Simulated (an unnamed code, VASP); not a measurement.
## CsCl: VASP beside the unnamed code

```xyz
2
Lattice="0.0000 3.3631 3.5021 3.5021 0.0000 3.5021 3.5021 3.3631 0.0000" Properties=species:S:1:pos:R:3 pbc="T T T"
Cs    0.0000    0.0000    0.0000
Cl    3.5021    3.3631    3.5021
```

Change from the starting cell: uniaxial_y strain -4.0%.

Alike in both runs: task single point; functional PBE; k mesh 6 × 6 × 6; occupations fermi-dirac, width 0.02 eV; no spin polarisation.

|  | VASP | unnamed code |
| --- | --- | --- |
| version | VASP 6.6.1 | unnamed code |
| potentials or method | VASP PAW PBE potentials, release 64 (Cs_sv, Cl) | plane waves, PAW |
| plane-wave cutoff (eV) | 500 | 420 |
| valence electrons in the cell | 16 | 16 |

```tsv
	VASP	unnamed code	unnamed code less VASP
gap on the k mesh at the Fermi level (eV)	4.92	4.93	+0.007
pressure (GPa)	1.1	1.1	-0.01
traceless stress, the component that is largest in VASP (GPa)	0.99	0.96	-0.024
```

Spin-orbit coupling is off throughout.

How long it took:

|  | VASP | unnamed code |
| --- | --- | --- |
| wall time | not given | 0.91 s |
| run on | 1 core | 4 threads |
| processor | Intel Xeon Platinum 8259CL (Skylake/Cascade Lake) | Arm Neoverse V1 |
| launch command | `mpirun -np 1 vasp_std > vasp.out` | `dft run input.yaml --threads 4 --pin off --max-ram 5529MiB --backend cpu --events-out ev --progress --plain --runs-dir out` |

Each time is that of a single run on a host shared with other jobs, which can slow it. A time includes anything else that the run computed. The unnamed code was a development build. These times show the scale of the cost.
